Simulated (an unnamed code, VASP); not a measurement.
One calculation of SiB2, two programs

```
Si B
1.0
     2.87911   -3.69703    0.00000
     2.87911    3.69703    0.00000
     0.00000    0.00000    3.39455
Si B
2 4
Direct
  0.00000 0.50000 0.00000
  0.50000 0.00000 0.00000
  0.03330 0.27100 0.50000
  0.96670 0.72900 0.50000
  0.27100 0.03330 0.50000
  0.72900 0.96670 0.50000
```

Alike in both runs: functional PBE; k mesh 8 × 8 × 12; occupations gaussian, width 0.1 eV; no spin polarisation.

The unnamed code relaxed the structure, and its values are those at the end. VASP's run is a single point on that final structure, the one shown.

|  | VASP | unnamed code |
| --- | --- | --- |
| version | VASP 6.6.1 | unnamed code |
| potentials or method | VASP PAW PBE potentials, release 64 (Si, B) | scalar-relativistic, plane waves, PAW |
| plane-wave cutoff (eV) | 520 | 420 |
| valence electrons in the cell | 20 | 20 |

|  | VASP | unnamed code | unnamed code less VASP |
| --- | --- | --- | --- |
| gap on the k mesh at the Fermi level (eV) | none | none | - |
| pressure (GPa) | 0.0 | 0.0 | +0.03 |
| rms of the force components (eV/Å) | 0.004 | 0.000 | -0.0035 |

A gap of «none» marks a metal or a gap that the smearing closes. With one functional, cell and mesh, what is left measures potentials, basis and numerics.

Time and hardware:

|  | unnamed code | VASP |
| --- | --- | --- |
| wall time | 156 s | not given |
| run on | 1 thread | 1 core |
| processor | Arm Neoverse V1 | virtual AMD Turin |
| launch command | `dft run input.yaml --threads 1 --pin off --max-ram 2560MiB --backend cpu --events-out ev --progress --plain --runs-dir out` | `mpirun -np 1 vasp_std > vasp.out` |

Each run was timed once on a shared host, so it is rough. The unnamed code's time covers its whole relaxation, of 14 steps. The unnamed code was a development build.
